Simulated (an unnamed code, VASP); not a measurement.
# Two plane-wave programs on Ti

The input INCAR:

```
PREC = Accurate
ENCUT = 520
EDIFF = 1E-6
ISMEAR = -1
SIGMA = 0.1
LREAL = F
LASPH = T
NELM = 100
ALGO = Normal
ISIF = 2
LWAVE = F
LCHARG = F
NBANDS = 12
```

KPOINTS

```
regular mesh
0
Gamma
  14 14 14
```

POSCAR

```
Ti
1.0
    2.5563128606      0.0000000000      0.0000000000
    0.0000000000      2.5563128606      0.0000000000
    0.0000000000      0.0000000000      2.5563128606
Ti
1
Direct
    0.0000000000      0.0000000000      0.0000000000
```

Input for the unnamed code:

```yaml
crystal:
  lattice:
    - [2.5563128606, 0.0, 0.0]
    - [0.0, 2.5563128606, 0.0]
    - [0.0, 0.0, 2.5563128606]
  atoms:
    - { symbol: Ti, position: [0.0, 0.0, 0.0] }
hamiltonian:
  xc: lda
  pseudopotentials:
    kind: paw
    paw:
      Ti: "pseudopotentials/Ti.paw"
basis:
  ecutwfc: 420
  fft_grid_basis: typed
kpoints:
  mp_grid: { grid: [14, 14, 14], shift: [0, 0, 0] }
magnetization:
  spin_polarized: false
scf:
  occupations: { method: fermi_dirac, width: 0.1 }
  lower_state_search: "off"
output:
  stress: true
```

Alike in both runs: task single point; functional LDA; k mesh 14 × 14 × 14; occupations fermi-dirac, width 0.1 eV; no spin polarisation.

|  | VASP | unnamed code |
| --- | --- | --- |
| version | VASP 6.6.1 | unnamed code |
| potentials or method | VASP PAW LDA potentials, release 64 (Ti_sv), cutoff 520 eV | plane waves (420 eV) with PAW, scalar-relativistic |
| valence electrons in the cell | 12 | 12 |

|  | VASP | unnamed code | unnamed code less VASP |
| --- | --- | --- | --- |
| pressure (GPa) | -0.1 | -0.2 | -0.02 |

LDA's correlation is that of Perdew and Zunger in VASP and of Perdew and Wang (1992) in the unnamed code.
